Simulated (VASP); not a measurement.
# In2O3 (Ia-3) in VASP: relaxation of cell and atoms with PBE

Aim: the relaxation of cell and atoms of In2O3 with PBE.

Everything below comes from runs of VASP 6.6.1. Logs are shortened: lines on timing, memory, paths and dates and some standing lists are left out, and cuts for length are marked.

## Step 1: The cell of the first run

The structure is cubic, space group Ia-3 (No. 206). The conventional cell has a = 10.117 Å, b = 10.117 Å, c = 10.117 Å, α = 90.00°, β = 90.00°, γ = 90.00°. In (site symmetry -3) has 6 O at 2.16 Å within 2.9 Å. Within 2.8 Å of In (site symmetry 2) lie 6 O at 2.13 to 2.25 Å. O (site symmetry 1) has 4 In at 2.13 to 2.25 Å and 5 O at 2.80 to 2.91 Å within 3.0 Å.

## Step 2: Relaxation of cell and atoms, PBE

Input file INCAR:

```
PREC = Accurate ; ENCUT = 600
EDIFF = 1E-6 ; ISMEAR = 0
SIGMA = 0.01 ; LREAL = Auto
LASPH = T ; NELM = 60
ALGO = Normal ; ISIF = 3
LWAVE = F ; LCHARG = F
GGA = PE ; IBRION = 2
NSW = 80 ; EDIFFG = -0.01
LUSENCCL = F
```

Input file KPOINTS:

```
Automatic mesh
0
Gamma
  2 2 2
```

Input file POSCAR:

```
In2O3
1.0
   -5.0585000000      5.0585000000      5.0585000000
    5.0585000000     -5.0585000000      5.0585000000
    5.0585000000      5.0585000000     -5.0585000000
In O
16 24
Direct
    0.5000000000      0.5000000000      0.5000000000
    0.5000000000      0.0000000000      0.0000000000
    0.0000000000      0.5000000000      0.0000000000
    0.0000000000      0.0000000000      0.5000000000
    0.2500000000      0.7163000000      0.4663000000
    0.7500000000      0.7837000000      0.0337000000
    0.4663000000      0.2500000000      0.7163000000
    0.0337000000      0.7500000000      0.7837000000
    0.7163000000      0.4663000000      0.2500000000
    0.7837000000      0.0337000000      0.7500000000
    0.7500000000      0.2837000000      0.5337000000
    0.2500000000      0.2163000000      0.9663000000
    0.5337000000      0.7500000000      0.2837000000
    0.9663000000      0.2500000000      0.2163000000
    0.2837000000      0.5337000000      0.7500000000
    0.2163000000      0.9663000000      0.2500000000
    0.5354000000      0.7708000000      0.5470000000
    0.7238000000      0.9884000000      0.9530000000
    0.9646000000      0.5116000000      0.2354000000
    0.7762000000      0.7292000000      0.2646000000
    0.5470000000      0.5354000000      0.7708000000
    0.9530000000      0.7238000000      0.9884000000
    0.2354000000      0.9646000000      0.5116000000
    0.2646000000      0.7762000000      0.7292000000
    0.7708000000      0.5470000000      0.5354000000
    0.9884000000      0.9530000000      0.7238000000
    0.5116000000      0.2354000000      0.9646000000
    0.7292000000      0.2646000000      0.7762000000
    0.4646000000      0.2292000000      0.4530000000
    0.2762000000      0.0116000000      0.0470000000
    0.0354000000      0.4884000000      0.7646000000
    0.2238000000      0.2708000000      0.7354000000
    0.4530000000      0.4646000000      0.2292000000
    0.0470000000      0.2762000000      0.0116000000
    0.7646000000      0.0354000000      0.4884000000
    0.7354000000      0.2238000000      0.2708000000
    0.2292000000      0.4530000000      0.4646000000
    0.0116000000      0.0470000000      0.2762000000
    0.4884000000      0.7646000000      0.0354000000
    0.2708000000      0.7354000000      0.2238000000
```

Potentials or basis: VASP PAW PBE potentials, release 64 (In_d, O).

Run with:

```sh
> cat potpaw_PBE.64/In_d/POTCAR potpaw_PBE.64/O/POTCAR > POTCAR
> mpirun -np 1 vasp_std > vasp.out
```

OUTCAR:

```text
PREC = Accurate
   ENCUT = 600
   EDIFF = 1E-6
   ISMEAR = 0
   LREAL = Auto
   LASPH = T
   NELM = 60
   ISIF = 3
   GGA = PE
   IBRION = 2
   NSW = 80
   EDIFFG = -0.01

 ion  position               nearest neighbor table
   1  0.500  0.500  0.500-  17 2.16  21 2.16  25 2.16  29 2.16  33 2.16  37 2.16   5 3.34   7 3.34
                             9 3.34  11 3.34  13 3.34  15 3.34   8 3.83  10 3.83   6 3.83  12 3.83
   2  0.500  0.000  0.000-  18 2.16  30 2.16  27 2.16  39 2.16  36 2.16  24 2.16   6 3.34   8 3.34
                             9 3.34  12 3.34  14 3.34  15 3.34  13 3.83   7 3.83  10 3.83  16 3.83
   3  0.000  0.500  0.000-  22 2.16  34 2.16  31 2.16  19 2.16  28 2.16  40 2.16   5 3.34   8 3.34
                            10 3.34  11 3.34  14 3.34  16 3.34  12 3.83   9 3.83  15 3.83   6 3.83
   4  0.000  0.000  0.500-  26 2.16  38 2.16  20 2.16  32 2.16  35 2.16  23 2.16   6 3.34   7 3.34
                            10 3.34  12 3.34  13 3.34  16 3.34   5 3.83   8 3.83  14 3.83  15 3.83
   5  0.250  0.716  0.466-  23 2.13  24 2.13  19 2.19  17 2.19  37 2.25  40 2.25   1 3.34   3 3.34
                            15 3.36  14 3.36  13 3.36  16 3.36   2 3.83   4 3.83   7 3.84   8 3.84
   6  0.750  0.784  0.034-  21 2.13  22 2.13  18 2.19  20 2.19  38 2.25  39 2.25   2 3.34   4 3.34
                            16 3.36  14 3.36  15 3.36  13 3.36   3 3.83   1 3.83   7 3.84   8 3.84
   7  0.466  0.250  0.716-  27 2.13  28 2.13  23 2.19  21 2.19  29 2.25  32 2.25   1 3.34   4 3.34
                            15 3.36  16 3.36  11 3.36  12 3.36   2 3.83   3 3.83   6 3.84   9 3.84
   8  0.034  0.750  0.784-  25 2.13  26 2.13  22 2.19  24 2.19  30 2.25  31 2.25   2 3.34   3 3.34
                            15 3.36  16 3.36  11 3.36  12 3.36   4 3.83   1 3.83   9 3.84  10 3.84
   9  0.716  0.466  0.250-  19 2.13  20 2.13  27 2.19  25 2.19  33 2.25  36 2.25   1 3.34   2 3.34
[... 37 lines left out ...]
  39  0.488  0.765  0.035-  13 2.13   2 2.16  15 2.19   6 2.25
  40  0.271  0.735  0.224-  13 2.13   3 2.16  16 2.19   5 2.25

  LATTYP: Found a body centered cubic cell.
 ALAT       =    10.1170000000

  Lattice vectors:

 A1 = (  -5.0585000000,   5.0585000000,   5.0585000000)
 A2 = (   5.0585000000,  -5.0585000000,   5.0585000000)
 A3 = (   5.0585000000,   5.0585000000,  -5.0585000000)

Analysis of symmetry for initial positions (statically):
=====================================================================
 Subroutine PRICEL returns:
 Original cell was already a primitive cell.

 Routine SETGRP: Setting up the symmetry group for a
 body centered cubic supercell.

 Subroutine GETGRP returns: Found 24 space group operations
 (whereof  6 operations were pure point group operations)
 out of a pool of 48 trial point group operations.

The static configuration has the point symmetry S_6 .
 The point group associated with its full space group is T_h .

Analysis of symmetry for dynamics (positions and initial velocities):
=====================================================================
 Subroutine PRICEL returns:
[... 197 lines left out ...]
 Gauss-broadening in eV      SIGMA  =   0.01
  energy-cutoff  :      600.00
  volume of cell :      517.76
 maximum number of plane-waves:     17357
 NGX is ok and might be reduce to    70

--------------------------------------- Ionic step        1  -------------------------------------------

 number of electron     352.0000043 magnetization

 Free energy of the ion-electron system (eV)
  ---------------------------------------------------
  ext. energy  EPLUGINS =         0.00000000
  ---------------------------------------------------
  free energy    TOTEN  =      -222.32207237 eV

  energy without entropy =     -222.32207237  energy(sigma->0) =     -222.32207237

------------------------ aborting loop because EDIFF is reached ----------------------------------------

  FORCE on cell =-STRESS in cart. coord.  units (eV):
  Direction    XX          YY          ZZ          XY          YZ          ZX
  --------------------------------------------------------------------------------------
  -------------------------------------------------------------------------------------
  Total       26.7639689     26.7639689     26.7639689     -0.0000000      0.0000000      0.0000000
  in kB       82.8201178     82.8201178     82.8201178     -0.0000000      0.0000000      0.0000000
  external PRESSURE =      82.8201178 kB  Pullay stress =       0.0000000 kB
[... 203 lines left out ...]
  FREE ENERGIE OF THE ION-ELECTRON SYSTEM (eV)
  ---------------------------------------------------
  free  energy   TOTEN  =      -223.0279013220 eV

  energy  without entropy=     -223.0279013220  energy(sigma->0) =     -223.02790132

[... ionic steps 4 to 12 ...]

--------------------------------------- Ionic step       13  -------------------------------------------

 number of electron     351.9999891 magnetization

------------------------ aborting loop because EDIFF is reached ----------------------------------------
[... 143 lines left out ...]
--------------------------------------- Ionic step       15  -------------------------------------------

 number of electron     351.9999876 magnetization

 Free energy of the ion-electron system (eV)
  ---------------------------------------------------
  ext. energy  EPLUGINS =         0.00000000
  ---------------------------------------------------
  free energy    TOTEN  =      -223.10341992 eV

  energy without entropy =     -223.10341992  energy(sigma->0) =     -223.10341992

 E-fermi :   4.9773     XC(G=0): -10.7515

 val. band max:        4.9213502561   @ k =   0.0000   0.0000   0.0000
 cond. band min:       5.8452987972   @ k =   0.0000   0.0000   0.0000
 fundamental gap:      0.9239485410
 Fermi energy:         4.9773104924

 k-point     1 :       0.0000    0.0000    0.0000
  band No.  band energies     occupation
      1     -12.5545      2.00000
      2     -11.9990      2.00000
      3     -11.9990      2.00000
      4     -11.9300      2.00000
      5     -11.9300      2.00000
      6     -11.9300      2.00000
[... 562 lines left out ...]
    187      11.2531      0.00000
    188      11.2531      0.00000
 [bands above 188 left out]

------------------------ aborting loop because EDIFF is reached ----------------------------------------

  FORCE on cell =-STRESS in cart. coord.  units (eV):
  Direction    XX          YY          ZZ          XY          YZ          ZX
  --------------------------------------------------------------------------------------
  -------------------------------------------------------------------------------------
  Total        0.0882407      0.0882407      0.0882407     -0.0000000      0.0000000      0.0000000
  in kB        0.2592527      0.2592527      0.2592527     -0.0000000      0.0000000      0.0000000
  external PRESSURE =       0.2592527 kB  Pullay stress =       0.0000000 kB
[... 55 lines left out ...]
  FREE ENERGIE OF THE ION-ELECTRON SYSTEM (eV)
  ---------------------------------------------------
  free  energy   TOTEN  =      -223.1034199162 eV

  energy  without entropy=     -223.1034199162  energy(sigma->0) =     -223.10341992

 reached required accuracy - stopping structural energy minimisation
```

CONTCAR:

```text
In2O3
    1.000000000000000
    -5.1467378817697904    5.1467378817697904    5.1467378817697904
     5.1467378817697904   -5.1467378817697904    5.1467378817697904
     5.1467378817697904    5.1467378817697904   -5.1467378817697904
  In              O
    16    24
Direct
     0.5000000000000000    0.5000000000000000    0.5000000000000000
     0.5000000000000000    1.0000000000000000    0.0000000000000000
     0.0000000000000000    0.5000000000000000    0.0000000000000000
     0.0000000000000000    1.0000000000000000    0.5000000000000000
     0.2500000000000000    0.7161251445786847    0.4661251445786844
     0.7500000000000000    0.7838748554213153    0.0338748554213155
[... 32 lines left out ...]
     0.4926996507417608    0.7648409518225614    0.0369708141197801
     0.2721298622972187    0.7351590481774386    0.2278586989191993

  0.00000000E+00  0.00000000E+00  0.00000000E+00
  0.00000000E+00  0.00000000E+00  0.00000000E+00
  0.00000000E+00  0.00000000E+00  0.00000000E+00
  0.00000000E+00  0.00000000E+00  0.00000000E+00
  0.00000000E+00  0.00000000E+00  0.00000000E+00
  0.00000000E+00  0.00000000E+00  0.00000000E+00
[... 32 lines left out ...]
  0.00000000E+00  0.00000000E+00  0.00000000E+00
  0.00000000E+00  0.00000000E+00  0.00000000E+00
```

It took 22 min on 1 × NVIDIA H100 80GB with 1 thread of AMD EPYC 7R13 (Zen 3), shared host; peak memory 1.7 GiB.

Results:

```
Free energy                           : -223.1034 eV
Relaxed volume                        : 13.63 Å³/atom
Relaxed cell                          : a = 8.914 Å, b = 8.914 Å, c = 8.914 Å, α = 109.47°, β = 109.47°, γ = 109.47°
Space group after relaxing (to 0.1 Å) : Ia-3 (No. 206)
Energy gained by relaxing             : 19.5 meV/atom
Ionic steps                           : 15
Pressure after relaxing               : 0.0 GPa
Largest force after relaxing          : 0.004 eV/Å
Band gap on the k mesh                : 0.92 eV
```

Forces on the atoms (eV/Å):
```
In   0.000  0.000  0.000
In   0.000  0.000  0.000
In   0.000  0.000  0.000
In   0.000  0.000  0.000
In  -0.003  0.000  0.000
In   0.003  0.000  0.000
In   0.000 -0.003  0.000
In   0.000  0.003  0.000
In   0.000  0.000 -0.003
In   0.000  0.000  0.003
In   0.003  0.000  0.000
In  -0.003  0.000  0.000
In   0.000  0.003  0.000
In   0.000 -0.003  0.000
In   0.000  0.000  0.003
In   0.000  0.000 -0.003
O    0.003 -0.001  0.002
O   -0.003  0.001  0.002
O    0.003  0.001 -0.002
O   -0.003 -0.001 -0.002
O    0.002  0.003 -0.001
O    0.002 -0.003  0.001
O   -0.002  0.003  0.001
O   -0.002 -0.003 -0.001
O   -0.001  0.002  0.003
O    0.001  0.002 -0.003
O    0.001 -0.002  0.003
O   -0.001 -0.002 -0.003
O   -0.003  0.001 -0.002
O    0.003 -0.001 -0.002
O   -0.003 -0.001  0.002
O    0.003  0.001  0.002
O   -0.002 -0.003  0.001
O   -0.002  0.003 -0.001
O    0.002 -0.003 -0.001
O    0.002  0.003  0.001
O    0.001 -0.002 -0.003
O   -0.001 -0.002  0.003
O   -0.001  0.002 -0.003
O    0.001  0.002  0.003
```

Step by step:
```csv
step,energy change (eV),largest force (eV/Å),pressure (GPa),volume (Å³)
1,0.0000,0.3323,8.28,517.76
2,-0.2241,0.2826,-6.12,569.53
3,-0.7058,0.2395,-0.33,545.13
4,-0.7059,0.2398,-0.19,544.58
5,-0.7524,0.1288,-0.01,544.49
6,-0.7676,0.0800,0.16,544.41
7,-0.7751,0.0522,-0.13,545.55
8,-0.7769,0.0384,-0.27,546.20
9,-0.7771,0.0333,-0.29,546.50
10,-0.7791,0.0246,0.24,544.67
11,-0.7795,0.0228,0.08,545.16
12,-0.7805,0.0204,0.03,545.33
13,-0.7809,0.0269,-0.02,545.49
14,-0.7809,0.0289,-0.03,545.55
15,-0.7813,0.0041,0.03,545.33
```

Final structure:
```
In O
1.0
    -5.14674    5.14674    5.14674
     5.14674   -5.14674    5.14674
     5.14674    5.14674   -5.14674
In O
16 24
Direct
  0.50000 0.50000 0.50000
  0.50000 0.00000 0.00000
  0.00000 0.50000 0.00000
  0.00000 0.00000 0.50000
  0.25000 0.71613 0.46613
  0.75000 0.78387 0.03387
  0.46613 0.25000 0.71613
  0.03387 0.75000 0.78387
  0.71613 0.46613 0.25000
  0.78387 0.03387 0.75000
  0.75000 0.28387 0.53387
  0.25000 0.21613 0.96613
  0.53387 0.75000 0.28387
  0.96613 0.25000 0.21613
  0.28387 0.53387 0.75000
  0.21613 0.96613 0.25000
  0.53697 0.77213 0.54427
  0.72786 0.99270 0.95573
  0.96303 0.50730 0.23516
  0.77214 0.72787 0.26484
  0.54427 0.53697 0.77213
  0.95573 0.72786 0.99270
  0.23516 0.96303 0.50730
  0.26484 0.77214 0.72787
  0.77213 0.54427 0.53697
  0.99270 0.95573 0.72786
  0.50730 0.23516 0.96303
  0.72787 0.26484 0.77214
  0.46303 0.22787 0.45573
  0.27214 0.00730 0.04427
  0.03697 0.49270 0.76484
  0.22786 0.27213 0.73516
  0.45573 0.46303 0.22787
  0.04427 0.27214 0.00730
  0.76484 0.03697 0.49270
  0.73516 0.22786 0.27213
  0.22787 0.45573 0.46303
  0.00730 0.04427 0.27214
  0.49270 0.76484 0.03697
  0.27213 0.73516 0.22786
```

Caveat: the k points lie up to 0.43 Å⁻¹ apart in the final cell; spin-orbit coupling is left out, which moves the levels of the heavy elements. Zero-point motion and thermal expansion aren't in these numbers.
